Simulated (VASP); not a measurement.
Y2GeS4: single point with PBE

Y2GeS4:

```xyz
7
Lattice="2.3569 1.3608 7.8390 -2.3569 1.3608 7.8390 0.0000 -2.7216 7.8390" Properties=species:S:1:pos:R:3 pbc="T T T"
Y     0.0000    0.0000   17.8632
Y     0.0000    0.0000    5.6539
Ge    0.0000    0.0000    0.0000
S     0.0000    0.0000   20.6595
S     0.0000    0.0000    2.8575
S     0.0000    0.0000   14.8380
S     0.0000    0.0000    8.6791
```

The cell was generated, and may not be a known phase.

```
Program             : VASP 6.6.1
Task                : single point
Functional          : PBE
Potentials or basis : VASP PAW PBE potentials, release 64 (Y_sv, Ge_d, S)
Cutoff              : 500 eV
k mesh              : 3 × 3 × 3
Occupations         : gaussian, width 0.15 eV
Spin                : no spin polarisation
```

| Quantity | Value |
| --- | --- |
| Pressure | -0.1 GPa |
| Largest force | 0.058 eV/Å |
| Band gap on the k mesh | 1.57 eV (least direct gap 1.87 eV) |

Forces on the atoms (eV/Å):
```
Y    0.000  0.000  0.042
Y    0.000  0.000 -0.042
Ge   0.000  0.000  0.000
S    0.000  0.000 -0.058
S    0.000  0.000  0.058
S    0.000  0.000 -0.037
S    0.000  0.000  0.037
```

Stress tensor (GPa, compression positive):
```
-0.32  0.00  0.00
 0.00 -0.32  0.00
 0.00  0.00  0.29
```

Levels at points of the mesh, in eV from the valence-band top:
| k point | band 28 | band 29 | band 30 | band 31 | band 32 | band 33 |
| --- | --- | --- | --- | --- | --- | --- |
| (0.00, 0.00, 0.00) | -1.00 | -0.71 | -0.59 | 1.57 | 1.57 | 2.18 |

Wall time 3.7 min on 1 thread of Intel Xeon 8481C (shared host), peak memory 0.58 GiB.

Caveat: the k points lie up to 0.52 Å⁻¹ apart. A k mesh can miss the band edges.
